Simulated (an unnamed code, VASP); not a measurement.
**LiBH3 in VASP and in the unnamed code**

```
Li B H
1.0
     3.42788   -3.42788    0.00000
     3.42788    3.42788    0.00000
     0.00000    0.00000    3.42788
Li B H
2 2 6
Direct
  0.51401 0.51401 0.47199
  0.01401 0.01401 0.47199
  0.51401 0.01401 0.97199
  0.01401 0.51401 0.97199
  0.26500 0.26500 0.00000
  0.76500 0.23500 0.00000
  0.50000 0.00000 0.50000
  0.73500 0.73500 0.00000
  0.23500 0.76500 0.00000
  0.00000 0.50000 0.50000
```

Alike in both runs: task single point; functional PBE; k mesh 4 × 4 × 6; occupations gaussian, width 0.1 eV; no spin polarisation.

|  | VASP | unnamed code |
| --- | --- | --- |
| version | VASP 6.6.1 | unnamed code |
| potentials or method | VASP PAW PBE potentials, release 64 (Li_sv, B, H) | scalar-relativistic, plane waves, PAW |
| plane-wave cutoff (eV) | 520 | 420 |
| valence electrons in the cell | 18 | 18 |

|  | VASP | unnamed code | unnamed code less VASP |
| --- | --- | --- | --- |
| gap on the k mesh at the Fermi level (eV) | none | none | - |
| rms of the force components (eV/Å) | 0.412 | 0.412 | -0.0006 |

Atom by atom the forces differ by 0.001 eV/Å (rms over components). A gap of «none» marks a metal or a gap that the smearing closes.

Noted on VASP's run: the cutoff is under 1.25 times that of the potentials, so the pressure is a little rough.

Cost of the runs:

- unnamed code: 8.8 s of wall time on 1 thread of an AMD EPYC (Zen 3), started by `dft run input.yaml --threads 1 --pin off --max-ram 2560MiB --backend cpu --events-out ev --progress --plain --runs-dir out`.

Each run was timed once on a shared host, so it is rough. A time includes anything else that the run computed. The unnamed code was a development build. These times show the scale of the cost.
